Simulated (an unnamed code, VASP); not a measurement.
## CdF2: VASP beside the unnamed code

The input INCAR:

```
  PREC = Accurate
  ENCUT = 520
  EDIFF = 1E-7
  ISMEAR = -1
  SIGMA = 0.02
  LREAL = False
  LASPH = True
  NELM = 60
  ALGO = Normal
  ISIF = 2
  LWAVE = False
  LCHARG = False
  LDIPOL = True
  IDIPOL = 3
  DIPOL = 0.5 0.5 0.315
  GGA = PE
  NBANDS = 20
```

File KPOINTS:

```
regular mesh
0
Gamma
  12 12 1
```

File POSCAR:

```
CdF2
1.0
    3.2840932981      0.0000000000      0.0000000000
   -1.6420466490      2.8441082246      0.0000000000
    0.0000000000      0.0000000000     28.5868290424
Cd F
1 2
Direct
    0.3333333333      0.6666666667      0.3148303013
    0.6666666667      0.3333333333      0.3580240169
    0.6666666667      0.3333333333      0.2716365856
```

Input for the unnamed code:

```yaml
crystal:
  lattice:
    - [3.2840932981, 0.0, 0.0]
    - [-1.642046649, 2.8441082246, 0.0]
    - [0.0, 0.0, 28.5868290424]
  atoms:
    - { symbol: Cd, position: [0.3333333333, 0.6666666667, 0.3148303013] }
    - { symbol: F, position: [0.6666666667, 0.3333333333, 0.3580240169] }
    - { symbol: F, position: [0.6666666667, 0.3333333333, 0.2716365856] }
  periodic: [true, true, false]
kpoints:
  mp_grid: { grid: [12, 12, 1] }
  band_path:
    path:
      - [0, 0, 0]
      - [0.5, 0, 0]
      - [0.3333333333333, 0.3333333333333, 0]
      - [0, 0, 0]
    npoints: 10
hamiltonian:
  xc: pbe
scf:
  occupations: { method: fermi_dirac, width: 0.02 }
  n_extra_bands: 4
output:
  forces: true
  stress: true
  eigenvalues: true
  write_density: true
  write_potential: true
  elf: true
  volumetric_format: npy
```

Alike in both runs: task single point; functional PBE; k mesh 12 × 12 × 1; occupations fermi-dirac, width 0.02 eV; no spin polarisation.

|  | VASP | unnamed code |
| --- | --- | --- |
| version | VASP 6.6.1 | unnamed code |
| potentials or method | VASP PAW PBE potentials, release 64 (Cd, F) | plane waves, PAW |
| plane-wave cutoff (eV) | 520 | 420 |
| valence electrons in the cell | 26 | 34 |

```csv
,VASP,unnamed code,unnamed code less VASP
gap on the k mesh at the Fermi level (eV),3.06,3.08,+0.023
rms of the force components (eV/Å),0.223,0.176,-0.0467
```

Atom by atom the forces differ by 0.047 eV/Å (rms over components). VASP's potentials hold 26 valence electrons a cell and the unnamed code's 34, so a difference there can come from the potentials and not from the codes. The unnamed code's warnings: xc potential rough in thin density.

Time and hardware:

|  | VASP | unnamed code |
| --- | --- | --- |
| wall time | not given | 6.8 s |
| run on | 1 core | 2 threads |
| processor | virtual AMD Turin | AMD EPYC 7R13 (Zen 3) |
| launch command | `mpirun -np 1 vasp_std > vasp.out` | `dft run input.yaml --threads 2 --pin off --max-ram 18432MiB --backend cpu --events-out ev --progress --plain --runs-dir out` |

Each time is that of a single run on a shared host, so it is rough. A run may also have computed things that aren't shown. The unnamed code was a development build. These times show the scale of the cost.
